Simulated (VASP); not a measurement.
Crystal: Al2As5.

```
Al As
1.0
     5.41575    0.00000    0.00000
     0.00000    5.41575    0.00000
     0.00000    0.00000    6.12127
Al As
2 5
Direct
  0.50000 0.00000 0.45082
  0.00000 0.50000 0.45082
  0.79927 0.79927 0.19343
  0.20073 0.20073 0.19343
  0.20073 0.79927 0.19343
  0.79927 0.20073 0.19343
  0.50000 0.50000 0.02161
```

The cell was generated, and may not be a known phase.

| Property | Result |
| --- | --- |
| Program | VASP 6.6.1 |
| Task | relaxation of cell and atoms |
| Functional | PBE |
| Potentials or basis | VASP PAW PBE potentials, release 64 (Al, As) |
| Cutoff | 500 eV |
| k mesh | 3 × 3 × 3 |
| Occupations | gaussian, width 0.2 eV |
| Spin | no spin polarisation |

At the start: pressure 22.0 GPa; volume 25.65 Å³/atom.

Problem. How do energy, volume and symmetry change on relaxing?

Solution. Over 26 steps the energy falls by 908.3 meV/atom and the volume is 20.63 Å³/atom (-19.6 %); space group P4mm (No. 99, to 0.1 Å) before and after.

The path:
```
step  energy change (eV)  largest force (eV/Å)  pressure (GPa)  volume (Å³)
   1              0.0000                6.3554           21.96       179.54
   2             -3.1168                1.1375           -5.77       285.16
   3             -4.7802                0.7714           -0.69       229.49
   4             -4.7823                0.8059           -0.49       228.42
   5             -4.7823                0.8401           -0.28       227.38
   6             -4.8334                0.6406           -0.27       225.53
   7             -4.8903                0.4316           -0.14       219.99
   8             -4.9307                0.4257           -0.42       217.18
   9             -5.0529                0.4126           -1.22       208.63
  10             -5.3432                0.3679           -2.50       191.08
  11             -6.0198                0.4054           -0.16       154.17
  12             -6.2052                0.2435           -0.03       148.03
  13             -6.2253                0.1843            0.42       145.51
  14             -6.2370                0.2464           -2.00       150.15
  15             -6.2448                0.1885           -1.11       148.27
  16             -6.2630                0.1230           -0.77       147.37
  17             -6.2889                0.2548            0.47       144.73
  18             -6.2905                0.3167            0.91       143.92
  19             -6.3014                0.3248            0.89       143.89
  20             -6.3185                0.3972            1.08       143.79
  21             -6.3188                0.3854            1.01       143.81
  22             -6.3328                0.2920            0.40       144.78
  23             -6.3430                0.1169           -0.79       146.84
  24             -6.3431                0.1320           -0.68       146.65
  25             -6.3487                0.1153           -0.56       146.08
  26             -6.3578                0.0701           -0.11       144.38
```

Final structure:
```yaml
crystal:
  lattice:
    - [6.11126, 0.00000, 0.00000]
    - [0.00000, 6.11126, 0.00000]
    - [0.00000, 0.00000, 3.86599]
  atoms:
    - { symbol: Al, position: [0.50000, 0.00000, 0.62372] }
    - { symbol: Al, position: [0.00000, 0.50000, 0.62372] }
    - { symbol: As, position: [0.77957, 0.77957, 0.14841] }
    - { symbol: As, position: [0.22043, 0.22043, 0.14841] }
    - { symbol: As, position: [0.22043, 0.77957, 0.14841] }
    - { symbol: As, position: [0.77957, 0.22043, 0.14841] }
    - { symbol: As, position: [0.50000, 0.50000, 0.85594] }
```

Caveat: the k points lie up to 0.54 Å⁻¹ apart in the final cell, too coarse for converged energies and pressures of a metal; the volume moved by over 15 % at a fixed basis, so the end points are rough; an odd number of electrons without spin polarisation forces a metal; a magnetic or distorted state may lie lower; the relaxation stopped at a loose force limit of 0.08 eV/Å, so its end isn't a converged minimum.

The PBE cell relaxation behind this (7 atoms in its input) took 10 min (wall time) on one MPI rank of Intel Xeon 8481C. Launch command: `mpirun -np 1 vasp_std > vasp.out`. The host was shared with other jobs.
